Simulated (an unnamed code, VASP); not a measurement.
## One calculation of Co2Te, two programs

```xyz
3
Lattice="-2.0409 2.0409 3.3473 2.0409 -2.0409 3.3473 2.0409 2.0409 -3.3473" Properties=species:S:1:pos:R:3 pbc="T T T"
Co    0.0000    0.0000    3.9700
Co    0.0000    0.0000    2.7247
Te    0.0000    0.0000    0.0000
```

Alike in both runs: task relaxation of cell and atoms; functional PBE; k mesh 6 × 6 × 6; occupations gaussian, width 0.1 eV; collinear spin.

|  | VASP | unnamed code |
| --- | --- | --- |
| version | VASP 6.6.1 | unnamed code |
| potentials or method | VASP PAW PBE potentials, release 64 (Co, Te), cutoff 600 eV | scalar-relativistic, plane waves, PAW |
| valence electrons in the cell | 24 | 50 |

The unnamed code gave:

* gap on the k mesh at the Fermi level, each at its own relaxed structure (eV): none
* net moment per atom (μB): 0.64
* size of the moment on the site where the two differ most (μB): 1.00
* relaxed volume (Å³/atom): 14.70
* relaxed cell length with the largest relative difference (Å): 4.420

Q: Estimate VASP's values.

A: gap on the k mesh at the Fermi level, each at its own relaxed structure (eV): none; net moment per atom (μB): 0.62; size of the moment on the site where the two differ most (μB): 0.97; relaxed volume (Å³/atom): 14.63; relaxed cell length with the largest relative difference (Å): 4.418.

Site moments also hang on the region over which each program counts them. A gap of «none» marks a metal or a gap that the smearing closes. VASP's potentials hold 24 valence electrons a cell and the unnamed code's 50, so a difference there can come from the potentials and not from the codes. The unnamed code's warnings: cell relax basis refresh.

The k mesh is coarse, so the values compare programs but aren't converged. Neither program's run includes spin-orbit coupling. Noted on VASP's run: the volume moved by over 15 %.

Time and hardware:

- unnamed code: 98 s of wall time on 1 thread of an Intel Xeon Platinum 8259CL (Skylake/Cascade Lake), started by `dft run input.yaml --threads 1 --pin off --max-ram 2560MiB --backend cpu --events-out ev --progress --plain --runs-dir out`.

Each time is that of a single run on a shared host, so it is rough. The unnamed code's time covers its whole relaxation, of 15 steps. The unnamed code was a development build.
